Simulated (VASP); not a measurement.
A run of VASP 6.6.1 is set up as follows.

POSCAR

```
PbO
1.0
    3.1801664514      0.0147840382      0.0147840382
    0.0147840382      3.1801664514      0.0147840382
    0.0147840382      0.0147840382      3.1801664514
Pb O
1 1
Direct
    0.0000000000      0.0000000000      0.0000000000
    0.5000000000      0.5000000000      0.5000000000
```

File INCAR.step1:

```
ALGO = Normal ; EDIFF = 1E-5
ENCUT = 660 ; GGA = PE
GGA_COMPAT = F ; ISMEAR = -1
LASPH = T ; LCHARG = F
LREAL = F ; LWAVE = T
NBANDS = 17 ; NELM = 120
PREC = Accurate ; SIGMA = 0.02
```

File INCAR.step2:

```
ALGO = Normal ; EDIFF = 1E-6
ENCUT = 660 ; GGA_COMPAT = F
ISIF = 2 ; ISMEAR = -1
ISTART = 1 ; LASPH = T
LCHARG = F ; LMIXTAU = T
LREAL = F ; LWAVE = F
METAGGA = R2SCAN ; NBANDS = 17
NELM = 120 ; PREC = Accurate
SIGMA = 0.02
```

File KPOINTS:

```
k-points
0
Gamma
  8 8 8
```

Potentials or basis: VASP PAW PBE potentials, release 64 (Pb_d, O).

Launch:

```sh
$ cat potpaw_PBE.64/Pb_d/POTCAR potpaw_PBE.64/O/POTCAR > POTCAR
$ cp INCAR.step1 INCAR
$ mpirun -np 1 vasp_std > vasp.out
$ cp INCAR.step2 INCAR
$ mpirun -np 1 vasp_std > vasp.out
```

Estimate the pressure.

0.1 GPa.

Predict the band gap on the k mesh.

0.41 eV (least direct gap 0.46 eV).

Caveat: the cell differs from its parent crystal (epitaxial 111 strain -0.4%); the structure was generated, so it needn't be the stable form of PbO; the PAW data sets were made with another functional, which shifts forces and pressure a little; spin-orbit coupling is left out, which moves the levels of the heavy elements. A k mesh can miss the band edges.

Cost: the r2SCAN single point behind this (2 atoms in its input) took 4.1 min of wall time on one MPI rank of Intel Xeon 8481C. The host was shared, so the time is rough.
